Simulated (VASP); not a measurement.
K:

```
K
1.0
     4.52498    0.00000    0.00000
    -1.50833    4.26619    0.00000
    -1.50833   -2.13310    3.69463
K
1
Direct
  0.00000 0.00000 0.00000
```

```yaml
Program: VASP 6.6.1
Task: relaxation of cell and atoms
Functional: LDA
Potentials_or_basis: VASP PAW LDA potentials, release 64 (K_sv)
Cutoff: 500 eV
k_mesh: 6 × 6 × 6
Occupations: gaussian, width 0.02 eV
Spin: no spin polarisation
```

At the start: pressure -0.4 GPa; volume 71.32 Å³/atom.

**Question.** Where does the relaxation end?

**Answer.** Over 4 steps the energy falls by 8.7 meV/atom and the volume is 64.36 Å³/atom (-9.8 %); space group Im-3m (No. 229, to 0.1 Å) before and after.

Step by step:
| step | energy change (eV) | largest force (eV/Å) | pressure (GPa) | volume (Å³) |
| --- | --- | --- | --- | --- |
| 1 | 0.0000 | 0.0000 | -0.37 | 71.32 |
| 2 | -0.0036 | 0.0000 | -0.30 | 69.62 |
| 3 | -0.0087 | 0.0000 | -0.04 | 65.05 |
| 4 | -0.0087 | 0.0000 | 0.01 | 64.36 |

Final structure:
```
CELL_PARAMETERS angstrom
4.37276 0.00000 0.00000
-1.45759 4.12268 0.00000
-1.45759 -2.06134 3.57034
ATOMIC_POSITIONS crystal
K 0.00000 0.00000 0.00000
```

The LDA cell relaxation behind this took 23 s on one MPI rank of Intel Xeon (Emerald Rapids). Launch command: `mpirun -np 1 vasp_std > vasp.out`. The host was shared, so the time is rough.
